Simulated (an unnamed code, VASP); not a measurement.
# Two plane-wave programs on TiAl

```
Ti Al
1.0
     5.12847    0.00000    0.00000
    -2.56424    4.44139    0.00000
     0.00000    0.00000    4.13775
Ti Al
3 3
Direct
  0.50000 0.00000 0.00000
  0.50000 0.50000 0.00000
  0.00000 0.50000 0.00000
  0.00000 0.00000 0.00000
  0.33333 0.66667 0.50000
  0.66667 0.33333 0.50000
```

Alike in both runs: task relaxation of cell and atoms; functional PBE; k mesh 6 × 6 × 4; occupations gaussian, width 0.1 eV; no spin polarisation.

|  | VASP | unnamed code |
| --- | --- | --- |
| version | VASP 6.6.1 | unnamed code |
| potentials or method | VASP PAW PBE potentials, release 64 (Ti_sv, Al) | scalar-relativistic, plane waves, PAW |
| plane-wave cutoff (eV) | 600 | 420 |
| valence electrons in the cell | 45 | 45 |

|  | VASP | unnamed code | unnamed code less VASP |
| --- | --- | --- | --- |
| gap on the k mesh at the Fermi level, each at its own relaxed structure (eV) | none | none | - |
| relaxed volume (Å³/atom) | 20.52 | 20.49 | -0.025 |
| relaxed length of the cell vector where the two differ most in proportion (Å) | 4.744 | 4.737 | -0.0069 |

A gap of «none» marks a metal or a gap that the smearing closes.

The k mesh is coarse, so the values compare programs but aren't converged. Noted on VASP's run: the volume moved by over 15 %.

How long it took:

|  | VASP | unnamed code |
| --- | --- | --- |
| wall time | not given | 17 s |
| run on | 1 core | 1 thread |
| processor | Intel Xeon 6975P-C (Granite Rapids) | Intel Xeon 6975P-C (Granite Rapids) |
| launch command | `mpirun -np 1 vasp_std > vasp.out` | `dft run input.yaml --threads 1 --pin off --max-ram 2560MiB --backend cpu --events-out ev --progress --plain --runs-dir out` |

Each time is that of a single run on a shared host, so it is rough. The unnamed code's time covers its whole relaxation, of 8 steps. The unnamed code was a development build.
